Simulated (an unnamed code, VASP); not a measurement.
# Two plane-wave programs on BSe

```
B Se
1.0
     0.00000    2.64954    2.64954
     2.64954    0.00000    2.64954
     2.64954    2.64954    0.00000
B Se
1 1
Direct
  0.00000 0.00000 0.00000
  0.75000 0.75000 0.75000
```

Change from the starting cell: species swapped into the ZnS type (F-43m, No. 216).

Alike in both runs: task single point; functional PBE; k mesh 6 × 6 × 6; occupations gaussian, width 0.1 eV; no spin polarisation.

|  | VASP | unnamed code |
| --- | --- | --- |
| version | VASP 6.6.1 | unnamed code |
| potentials or method | VASP PAW PBE potentials, release 64 (B, Se) | scalar-relativistic, plane waves, PAW |
| plane-wave cutoff (eV) | 500 | 420 |
| valence electrons in the cell | 9 | 19 |

|  | VASP | unnamed code | unnamed code less VASP |
| --- | --- | --- | --- |
| gap on the k mesh at the Fermi level (eV) | none | none | - |
| pressure (GPa) | -8.0 | -8.0 | -0.03 |

A gap of «none» marks a metal or a gap that the smearing closes. With one functional, cell and mesh, what is left measures potentials, basis and numerics. VASP's potentials hold 9 valence electrons a cell and the unnamed code's 19, so a difference there can come from the potentials and not from the codes.

Cost of the runs:

- unnamed code: 0.9 s of wall time on 1 thread of an Arm Neoverse V2, started by `dft run input.yaml --threads 1 --pin off --max-ram 2560MiB --backend cpu --events-out ev --progress --plain --runs-dir out`.

Each time is that of a single run on a host shared with other jobs, which can slow it. A time includes anything else that the run computed. The unnamed code was a development build.
